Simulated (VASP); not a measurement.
The system is EuAlIr.

```
Eu Al Ir
1.0
     3.96580    0.00000    0.00000
     0.00000    3.96580    0.00000
     0.00000    0.00000    3.89865
Eu Al Ir
1 1 1
Direct
  0.50000 0.50000 0.00000
  0.00000 0.00000 0.00000
  0.00000 0.00000 0.50000
```

* Program: VASP 6.6.1
* Task: relaxation of cell and atoms
* Functional: PBE
* Potentials or basis: VASP PAW PBE potentials, release 64 (Eu, Al, Ir)
* Cutoff: 600 eV
* k mesh: 4 × 4 × 4
* Occupations: gaussian, width 0.1 eV
* Spin: collinear spin, ferromagnetic start
* Starting moments: [7.0, 0.0, 0.0] μB

At the start: pressure 40.1 GPa; volume 20.44 Å³/atom.

Question: Where does the relaxation end?

Answer: Over 12 steps the energy falls by 948.9 meV/atom and the volume is 27.86 Å³/atom (+36.3 %); space group P4/mmm (No. 123, to 0.05 Å); moment 6.77 μB per cell.

The path:
```csv
step,energy change (eV),largest force (eV/Å),pressure (GPa),volume (Å³)
1,0.0000,0.0000,40.14,61.32
2,0.8618,0.0000,-7.29,112.86
3,-2.6037,0.0000,-0.59,79.09
4,-2.6786,0.0000,1.59,76.93
5,-2.6945,0.0000,3.67,75.25
6,-2.6948,0.0000,3.25,75.54
7,-2.8352,0.0000,0.62,81.29
8,-2.8461,0.0000,-0.34,84.08
9,-2.8467,0.0000,-0.14,83.55
10,-2.8467,0.0000,-0.25,83.71
11,-2.8465,0.0000,0.13,83.36
12,-2.8468,0.0000,-0.12,83.57
```

Final structure:
```yaml
crystal:
  lattice:
    - [4.28297, 0.00000, 0.00000]
    - [0.00000, 4.28297, 0.00000]
    - [0.00000, 0.00000, 4.55572]
  atoms:
    - { symbol: Eu, position: [0.50000, 0.50000, 0.00000] }
    - { symbol: Al, position: [0.00000, 0.00000, 0.00000] }
    - { symbol: Ir, position: [0.00000, 0.00000, 0.50000] }
```

Caveat: the k points lie up to 0.37 Å⁻¹ apart in the final cell; the electronic state changed during the relaxation; the volume moved by over 15 % at a fixed basis, so the end points are rough; without U or exact exchange the f levels are misplaced, which can close gaps and shift moments and volumes.

The PBE cell relaxation behind this (3 atoms in its input) needed 15 min (wall time) on one MPI rank of Intel Xeon 6975P-C (Granite Rapids). Command: `mpirun -np 1 vasp_std > vasp.out`. The host was shared with other jobs.
